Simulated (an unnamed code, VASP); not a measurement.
## ZnS: VASP beside the unnamed code

File INCAR:

```
PREC     = Accurate       # precision mode
ENCUT    = 600            # plane-wave cutoff, eV
EDIFF    = 1E-6           # SCF threshold, eV
ISMEAR   = 0              # smearing method
SIGMA    = 0.1            # smearing width, eV
LREAL    = False          # projectors in reciprocal space
LASPH    = True           # aspherical terms in the spheres
NELM     = 100            # most SCF steps
ALGO     = Normal         # electronic algorithm
ISIF     = 3              # what is computed and relaxed
LWAVE    = False          # write WAVECAR
LCHARG   = False          # write CHGCAR
GGA      = PE             # functional
IBRION   = 2              # ionic algorithm
NSW      = 90             # ionic steps
EDIFFG   = -0.04          # ionic threshold
```

KPOINTS

```
regular mesh
0
Gamma
  6 6 4
```

The input POSCAR:

```
ZnS
1.0
    3.3207089800      0.0000000000      0.0000000000
    0.0000000000      3.3207089800      0.0000000000
    0.0000000000      0.0000000000      4.2217213200
Zn S
1 1
Direct
    0.5000000000      0.5000000000      0.5000000000
    0.0000000000      0.0000000000      0.0000000000
```

Input for the unnamed code:

```yaml
crystal:
  lattice:
    - [3.32070898, 0.0, 0.0]
    - [0.0, 3.32070898, 0.0]
    - [0.0, 0.0, 4.22172132]
  atoms:
    - { symbol: Zn, position: [0.5, 0.5, 0.5] }
    - { symbol: S, position: [0.0, 0.0, 0.0] }
basis:
  ecutwfc: 420
kpoints:
  mp_grid: { grid: [6, 6, 4] }
hamiltonian:
  xc: pbe
scf:
  occupations: { method: gaussian, width: 0.1 }
  lower_state_search: "off"
output:
  forces: true
  stress: true
  eigenvalues: true
relax:
  adjacent_minimum: "off"
  f_tol: 0.04
  max_steps: 70
  cell: { stress_tol: 0.4 }
```

Alike in both runs: task relaxation of cell and atoms; functional PBE; k mesh 6 × 6 × 4; occupations gaussian, width 0.1 eV; no spin polarisation.

```csv
,VASP,unnamed code
version,VASP 6.6.1,unnamed code
potentials or method,"VASP PAW PBE potentials, release 64 (Zn, S), cutoff 600 eV","scalar-relativistic, plane waves, PAW"
valence electrons in the cell,18,18
```

```tsv
	VASP	unnamed code	unnamed code less VASP
gap on the k mesh at the Fermi level, each at its own relaxed structure (eV)	none	none	-
relaxed volume (Å³/atom)	16.29	16.28	-0.009
relaxed cell length with the largest relative difference (Å)	3.440	3.439	-0.0007
```

A gap of «none» marks a metal or a gap that the smearing closes.

The k mesh is coarse, so the values compare programs but aren't converged. Noted on VASP's run: the volume moved by over 15 %.

Cost of the runs:

- unnamed code: 22 s of wall time on 1 thread of an Arm Neoverse V2, started by `dft run input.yaml --threads 1 --pin off --max-ram 2560MiB --backend cpu --events-out ev --progress --plain --runs-dir out`.

Each run was timed once on a shared host, so it is rough. The unnamed code's time covers its whole relaxation, of 14 steps. The unnamed code was a development build. These times show the scale of the cost.
